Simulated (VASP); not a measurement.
Write the native input for VASP 6.6.1 that does the following.

```yaml
Task: G0W0 quasiparticle levels
Functional: r2SCAN
Potentials_or_basis: VASP PAW PBE potentials, release 64 (Li_GW, Na_sv_GW, Cl_GW)
Cutoff: 500 eV
k_mesh: 4 × 4 × 4
Occupations: gaussian, width 0.01 eV
Spin: no spin polarisation
Dipole_correction: no
GW_scheme: G0W0
GW_iterations: 1
Cutoff_of_the_response_function: 140
Frequency_points: 96
Empty_bands: 291
Further_INCAR_settings: ALGO = EVGW0; EDIFF = 1e-08; NBANDS = 303
```

Crystal: NaLiCl2.

```
Li Na Cl
1.0
     1.89160    1.09211    6.24764
    -1.89160    1.09211    6.24764
     0.00000   -2.18423    6.24764
Li Na Cl
1 1 2
Direct
  0.00000 0.00000 0.00000
  0.50000 0.50000 0.50000
  0.25669 0.25669 0.25669
  0.74331 0.74331 0.74331
```

The input as run:

POSCAR

```
NaLiCl2
1.0
    1.8915979422      1.0921145811      6.2476405605
   -1.8915979422      1.0921145811      6.2476405605
    0.0000000000     -2.1842291623      6.2476405605
Li Na Cl
1 1 2
Direct
    1.0000000000      0.0000000000      0.0000000000
    0.5000000000      0.5000000000      0.5000000000
    0.2566860797      0.2566860797      0.2566860797
    0.7433139203      0.7433139203      0.7433139203
```

INCAR.step1

```
SYSTEM = NaLiCl2
ALGO     = Normal         ! electronic algorithm
EDIFF    = 1E-8           ! SCF threshold, eV
ENCUT    = 500            ! plane-wave cutoff, eV
ISMEAR   = 0              ! smearing method
LASPH    = .TRUE.         ! aspherical terms in the spheres
LCHARG   = .FALSE.        ! write CHGCAR
LMIXTAU  = .TRUE.       
LREAL    = .FALSE.        ! projectors in reciprocal space
LWAVE    = .TRUE.         ! write WAVECAR
METAGGA  = R2SCAN         ! meta-GGA
NELM     = 60             ! most SCF steps
PREC     = Accurate       ! precision mode
SIGMA    = 0.01           ! smearing width, eV
```

INCAR.step2

```
SYSTEM = NaLiCl2
ALGO     = Exact          ! electronic algorithm
EDIFF    = 1E-8           ! SCF threshold, eV
ENCUT    = 500            ! plane-wave cutoff, eV
ISMEAR   = 0              ! smearing method
ISTART   = 1            
LASPH    = .TRUE.         ! aspherical terms in the spheres
LCHARG   = .FALSE.        ! write CHGCAR
LMIXTAU  = .TRUE.       
LOPTICS  = .TRUE.         ! frequency-dependent dielectric function
LREAL    = .FALSE.        ! projectors in reciprocal space
LWAVE    = .TRUE.         ! write WAVECAR
METAGGA  = R2SCAN         ! meta-GGA
NBANDS   = 303            ! bands
NELM     = 1              ! most SCF steps
PREC     = Accurate       ! precision mode
SIGMA    = 0.01           ! smearing width, eV
```

INCAR.step3

```
SYSTEM = NaLiCl2
ALGO     = EVGW0          ! electronic algorithm
EDIFF    = 1E-8           ! SCF threshold, eV
ENCUT    = 500            ! plane-wave cutoff, eV
ENCUTGW  = 140.0          ! cutoff of the response function
ISMEAR   = 0              ! smearing method
ISTART   = 1            
LASPH    = .TRUE.         ! aspherical terms in the spheres
LCHARG   = .FALSE.        ! write CHGCAR
LMIXTAU  = .TRUE.       
LREAL    = .FALSE.        ! projectors in reciprocal space
LWAVE    = .FALSE.        ! write WAVECAR
METAGGA  = R2SCAN         ! meta-GGA
NBANDS   = 303            ! bands
NBANDSGW = 20           
NELMGW   = 1            
NOMEGA   = 96             ! frequency points
OMEGAMAX = 20           
PREC     = Accurate       ! precision mode
PRECFOCK = Fast         
SIGMA    = 0.01           ! smearing width, eV
```

KPOINTS

```
k-points
0
G
  4 4 4
  0 0 0
```

Potentials or basis: VASP PAW PBE potentials, release 64 (Li_GW, Na_sv_GW, Cl_GW).

Launch:

```bash
$ cat potpaw_PBE.64/Li_GW/POTCAR potpaw_PBE.64/Na_sv_GW/POTCAR potpaw_PBE.64/Cl_GW/POTCAR > POTCAR
$ cp INCAR.step1 INCAR
$ mpirun -np 1 vasp_std > vasp.out
$ cp INCAR.step2 INCAR
$ mpirun -np 1 vasp_std > vasp.out
$ cp INCAR.step3 INCAR
$ mpirun -np 1 vasp_std > vasp.out
```

Results of the run:

| Property | Result |
| --- | --- |
| Quasiparticle gap | 8.71 eV |
| Least direct quasiparticle gap | 8.71 eV |
| Band gap of the starting levels on the mesh | 6.33 eV |
| Least direct gap of the starting levels on the mesh | 6.33 eV |

Caveat: the k points lie up to 0.49 Å⁻¹ apart; bands, screening cutoff and mesh are small and nothing is extrapolated, so the quasiparticle values aren't converged.

It took 41 min on 1 thread of Intel(R) Xeon(R) 6975P-C (Granite Rapids), on a shared host, peak memory 1.4 GiB.
